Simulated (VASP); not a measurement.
# Co (P6_3/mmc) in VASP: single point with PBE

Aim: the single point of Co with PBE.

Program: VASP 6.6.1. These are calculated values, not measurements. Logs are shortened: lines on timing, memory, paths and dates and some standing lists are left out, and cuts for length are marked.

## Step 1: The cell of the first run

Symmetry: P6_3/mmc, No. 194, hexagonal system. The conventional cell has a = 2.471 Å, b = 2.471 Å, c = 8.088 Å, α = 90.00°, β = 90.00°, γ = 120.00°. Co (site symmetry -3m) has 12 Co at 2.47 Å within 3.3 Å. Co (site symmetry -6m2) has 12 Co at 2.47 Å within 3.3 Å.

## Step 2: Single point, PBE, collinear spin, ferromagnetic start

INCAR

```
  PREC = Accurate
  ENCUT = 600
  EDIFF = 1E-6
  ISMEAR = 0
  SIGMA = 0.1
  LREAL = False
  LASPH = True
  NELM = 200
  ALGO = Normal
  ISIF = 2
  LWAVE = False
  LCHARG = False
  ISPIN = 2
  MAGMOM = 2 2 2 2
  LORBIT = 11
  LMAXMIX = 4
  GGA = PE
  NBANDS = 30
  GGA_COMPAT = False
```

KPOINTS

```
regular mesh
0
Gamma
  9 9 2
```

POSCAR

```
Co
1.0
    2.4705617800      0.0000000000      0.0000000000
   -1.2352808900      2.1395692600      0.0000000000
    0.0000000000      0.0000000000      8.0882338000
Co
4
Direct
    0.0000000000      0.0000000000      0.0000000000
    0.3333333300      0.6666666700      0.2500000000
    0.0000000000      0.0000000000      0.5000000000
    0.6666666700      0.3333333300      0.7500000000
```

Potentials or basis: VASP PAW PBE potentials, release 64 (Co).

Started as:

```bash
cat potpaw_PBE.64/Co/POTCAR > POTCAR
mpirun -np 1 vasp_std > vasp.out
```

OUTCAR:

```text
PREC = Accurate
   ENCUT = 600
   EDIFF = 1E-6
   ISMEAR = 0
   LREAL = False
   LASPH = True
   NELM = 200
   ISIF = 2
   ISPIN = 2
   LORBIT = 11
   GGA = PE

 ion  position               nearest neighbor table
   1  0.000  0.000  0.000-   2 2.47   4 2.47   2 2.47   4 2.47   4 2.47   2 2.47
   2  0.333  0.667  0.250-   1 2.47   3 2.47   1 2.47   3 2.47   1 2.47   3 2.47
   3  0.000  0.000  0.500-   2 2.47   4 2.47   2 2.47   4 2.47   4 2.47   2 2.47
   4  0.667  0.333  0.750-   1 2.47   3 2.47   1 2.47   3 2.47   1 2.47   3 2.47

  LATTYP: Found a hexagonal cell.
 ALAT       =     2.4705617800
 C/A-ratio  =     3.2738439757

  Lattice vectors:

 A1 = (   2.4705617800,   0.0000000000,   0.0000000000)
 A2 = (  -1.2352808900,   2.1395692600,   0.0000000000)
 A3 = (   0.0000000000,   0.0000000000,   8.0882338000)

Analysis of symmetry for initial positions (statically):
=====================================================================
 Subroutine PRICEL returns:
 Original cell was already a primitive cell.

 Routine SETGRP: Setting up the symmetry group for a
 hexagonal supercell.

 Subroutine GETGRP returns: Found 24 space group operations
 (whereof 12 operations were pure point group operations)
 out of a pool of 24 trial point group operations.

The static configuration has the point symmetry D_3d.
 The point group associated with its full space group is D_6h.

Analysis of symmetry for dynamics (positions and initial velocities):
=====================================================================
 Subroutine PRICEL returns:
 Original cell was already a primitive cell.

 Routine SETGRP: Setting up the symmetry group for a
 hexagonal supercell.

 Subroutine GETGRP returns: Found 24 space group operations
 (whereof 12 operations were pure point group operations)
 out of a pool of 24 trial point group operations.

The dynamic configuration has the point symmetry D_3d.
 The point group associated with its full space group is D_6h.

Analysis of structural, dynamic, and magnetic symmetry:
=====================================================================
 Subroutine PRICEL returns:
 Original cell was already a primitive cell.

 Routine SETGRP: Setting up the symmetry group for a
 hexagonal supercell.

 Subroutine GETGRP returns: Found 24 space group operations
 (whereof 12 operations were pure point group operations)
 out of a pool of 24 trial point group operations.

The overall configuration has the point symmetry D_3d.
 The point group associated with its full space group is D_6h.

 Subroutine INISYM returns: Found 24 space group operations
 (whereof 12 operations are pure point group operations),
 and found     1 'primitive' translations

----------------------------------------------------------------------------------------

                                     Primitive cell

  volume of cell :      42.7539

  direct lattice vectors                    reciprocal lattice vectors
     2.470561780  0.000000000  0.000000000     0.404766239  0.233691897  0.000000000
    -1.235280890  2.139569260  0.000000000     0.000000000  0.467383795  0.000000000
     0.000000000  0.000000000  8.088233800     0.000000000  0.000000000  0.123636386

  length of vectors
     2.470561780  2.470561777  8.088233800     0.467383794  0.467383795  0.123636386

  position of ions in fractional coordinates (direct lattice)
     0.000000000  0.000000000  0.000000000
     0.333333330  0.666666670  0.250000000
     0.000000000  0.000000000  0.500000000
     0.666666670  0.333333330  0.750000000

  ion indices of the primitive-cell ions
   primitive index   ion index
                 1           1
                 2           2
                 3           3
                 4           4

----------------------------------------------------------------------------------------

 KPOINTS: regular mesh

Automatic generation of k-mesh.
 Grid dimensions read from file:
 generate k-points for:    9    9    2

 Generating k-lattice:

  Cartesian coordinates                     Fractional coordinates (reciprocal lattice)
     0.044974027  0.025965766  0.000000000     0.111111111  0.000000000  0.000000000
     0.000000000  0.051931533  0.000000000     0.000000000  0.111111111  0.000000000
     0.000000000  0.000000000  0.061818193     0.000000000  0.000000000  0.500000000

  Length of vectors
     0.051931533  0.051931533  0.061818193

  Shift w.r.t. Gamma in fractional coordinates (k-lattice)
     0.000000000  0.000000000  0.000000000

 Subroutine IBZKPT returns following result:
 ===========================================

 Found     24 irreducible k-points:

 Following reciprocal coordinates:
            Coordinates               Weight
  0.000000  0.000000  0.000000      1.000000
  0.111111 -0.000000  0.000000      6.000000
  0.222222 -0.000000  0.000000      6.000000
  0.333333  0.000000  0.000000      6.000000
  0.444444 -0.000000  0.000000      6.000000
  0.111111  0.111111  0.000000      6.000000
[... 16 lines left out ...]
  0.333333  0.222222  0.500000     12.000000
  0.333333  0.333333  0.500000      2.000000
   k-points           NKPTS =     24   k-points in BZ     NKDIM =     24   number of bands    NBANDS=     30
   number of dos      NEDOS =    301   number of ions     NIONS =      4
   total plane-waves  NPLWV =  28000
   dimension x,y,z NGX =    20 NGY =   20 NGZ =   70
   dimension x,y,z NGXF=    40 NGYF=   40 NGZF=  140
   ions per type =               4
   NGX,Y,Z   is equivalent  to a cutoff of  13.46, 13.46, 14.39 a.u.
   NGXF,Y,Z  is equivalent  to a cutoff of  26.92, 26.92, 28.78 a.u.
 SYSTEM =  unknown system
   PREC   = accura    normal or accurate (medium, high low for compatibility)
   ISTART =      0    job   : 0-new  1-cont  2-samecut
   ICHARG =      2    charge: 1-file 2-atom 10-const
   ISPIN  =      2    spin polarized calculation?
   LNONCOLLINEAR =      F non collinear calculations
   LSORBIT =      F    spin-orbit coupling
   LASPH  =      T    aspherical Exc in radial PAW
   ENCUT  =  600.0 eV  44.10 Ry    6.64 a.u.   4.93  4.93 16.15*2*pi/ulx,y,z
   NELM   =    200;   NELMIN=  2; NELMDL= -5     # of ELM steps
   EDIFF  = 0.1E-05   stopping-criterion for ELM
   LREAL  =      F    real-space projection
   EDIFFG = 0.1E-04   stopping-criterion for IOM
   NSW    =      0    number of steps for IOM
   IBRION =     -1    ionic relax: 0-MD 1-quasi-New 2-CG
   NFREE  =      0    steps in history (QN), initial steepest desc. (CG)
   ISIF   =      2    stress and relaxation
   ISYM   =      2    0-nonsym 1-usesym 2-fastsym
   POTIM  = 0.5000    time-step for ionic-motion
   TEBEG  =    0.0;   TEEND  =   0.0 temperature during run
   PSTRESS=    0.0 pullay stress
   NELECT =      36.0000    total number of electrons
   NUPDOWN=      -1.0000    fix difference up-down
   EMIN   =  10.00;   EMAX   =-10.00  energy-range for DOS
   EFERMI =   0.00;   METHOD = LEGACY
   ISMEAR =     0;   SIGMA  =   0.10  broadening in eV -4-tet -1-fermi 0-gaus
   EFERMI_NEDOS =   21; number of points for ismear=-14 and -15
   IALGO  =     38    algorithm
   IMIX   =      4    mixing-type and parameters
     AMIX     =   0.40;   BMIX     =  1.00
     AMIX_MAG =   1.60;   BMIX_MAG =  1.00
  volume/ion in A,a.u.               =      10.69        72.13
  Fermi-wavevector in a.u.,A,eV,Ry     =   1.545908  2.921343 32.515647  2.389833
  Thomas-Fermi vector in A             =   2.651220
   LORBIT       =     11    0 simple, 1 ext, 2 COOP (PROOUT), +10 PAW based schemes
   GGA     = PE    functional components
   LHFCALC =     F    Hartree Fock is set to
   AEXX    =    0.0000 exact exchange contribution
   IVDW    =     0    specifies the selected vdW correction
   LEPSILON=     F    determine dielectric tensor
   LRPA    =     F    only Hartree local field effects (RPA)
 spin polarized calculation
 Gauss-broadening in eV      SIGMA  =   0.10
  energy-cutoff  :      600.00
  volume of cell :       42.75
 maximum number of plane-waves:      1473
 NGX is ok and might be reduce to    20

 number of electron      36.0000003 magnetization       6.3831818

 Free energy of the ion-electron system (eV)
  ---------------------------------------------------
  ext. energy  EPLUGINS =         0.00000000
  ---------------------------------------------------
  free energy    TOTEN  =       -28.09431343 eV

  energy without entropy =      -28.07102335  energy(sigma->0) =      -28.08266839

 E-fermi :  10.5236     XC(G=0): -13.4928

 val. band max:       10.5184274730   @ k =   0.4444   0.1111   0.0000
 cond. band min:      10.5255026128   @ k =   0.2222   0.1111   0.5000
 fundamental gap:      0.0070751398
 Fermi energy:        10.5235877323

 spin component 1

 k-point     1 :       0.0000    0.0000    0.0000
  band No.  band energies     occupation
      1       1.4639      1.00000
      2       3.6913      1.00000
      3       3.6970      1.00000
      4       5.2785      1.00000
      5       7.4781      1.00000
      6       7.5179      1.00000
[... 781 lines left out ...]
     29      21.4881      0.00000
     30      21.4881      0.00000
 Fermi energy:        10.5235877323

 spin component 2

 k-point     1 :       0.0000    0.0000    0.0000
  band No.  band energies     occupation
      1       1.4803      1.00000
      2       3.7780      1.00000
      3       3.7786      1.00000
      4       6.1720      1.00000
      5       8.7803      1.00000
      6       8.8562      1.00000
[... 781 lines left out ...]
     29      22.0789      0.00000
     30      22.0789      0.00000

------------------------ aborting loop because EDIFF is reached ----------------------------------------

  FORCE on cell =-STRESS in cart. coord.  units (eV):
  Direction    XX          YY          ZZ          XY          YZ          ZX
  --------------------------------------------------------------------------------------
  -------------------------------------------------------------------------------------
  Total        0.8376724      0.8376724      0.6869109      0.0000000     -0.0000000      0.0000000
  in kB       31.3912802     31.3912801     25.7415797      0.0000000     -0.0000000      0.0000000
  external PRESSURE =      29.5080467 kB  Pullay stress =       0.0000000 kB

 VOLUME and BASIS-vectors are now :
 -----------------------------------------------------------------------------
  energy-cutoff  :      600.00
  volume of cell :       42.75
      direct lattice vectors                 reciprocal lattice vectors
     2.470561780  0.000000000  0.000000000     0.404766239  0.233691897  0.000000000
    -1.235280890  2.139569260  0.000000000     0.000000000  0.467383795  0.000000000
     0.000000000  0.000000000  8.088233800     0.000000000  0.000000000  0.123636386

 POSITION                                       TOTAL-FORCE (eV/Angst)
 -----------------------------------------------------------------------------------
      0.00000      0.00000      0.00000         0.000000      0.000000      0.000000
     -0.00000      1.42638      2.02206        -0.000000      0.000000      0.000000
      0.00000      0.00000      4.04412         0.000000      0.000000      0.000000
      1.23528      0.71319      6.06618         0.000000     -0.000000     -0.000000
 -----------------------------------------------------------------------------------
    total drift:                               -0.000000      0.000000      0.000000

  FREE ENERGIE OF THE ION-ELECTRON SYSTEM (eV)
  ---------------------------------------------------
  free  energy   TOTEN  =       -28.0943134329 eV

  energy  without entropy=      -28.0710233454  energy(sigma->0) =      -28.08266839

 total charge

# of ion       s       p       d       tot
------------------------------------------
    1        0.496   0.534   7.276   8.305
    2        0.495   0.536   7.267   8.298
    3        0.496   0.534   7.276   8.305
    4        0.495   0.536   7.267   8.298
--------------------------------------------------
tot          1.983   2.139  29.086  33.208

 magnetization (x)

# of ion       s       p       d       tot
------------------------------------------
    1       -0.014  -0.049   1.658   1.595
    2       -0.014  -0.047   1.685   1.625
    3       -0.014  -0.049   1.658   1.595
    4       -0.014  -0.047   1.685   1.625
--------------------------------------------------
tot         -0.056  -0.192   6.687   6.439
```

It took 83 s on 1 thread of Intel Xeon (Emerald Rapids), shared host; peak memory 0.22 GiB.

What came out:

```yaml
Free_energy: -28.0943 eV
Pressure: 3.0 GPa
Net_moment: 6.38 μB per cell
Site_moments: Co +1.59, +1.62 (each value once) μB
Valence_electrons_inside_the_program's_atomic_spheres: Co 8.30
```

Caveat: the k points lie up to 0.39 Å⁻¹ apart.
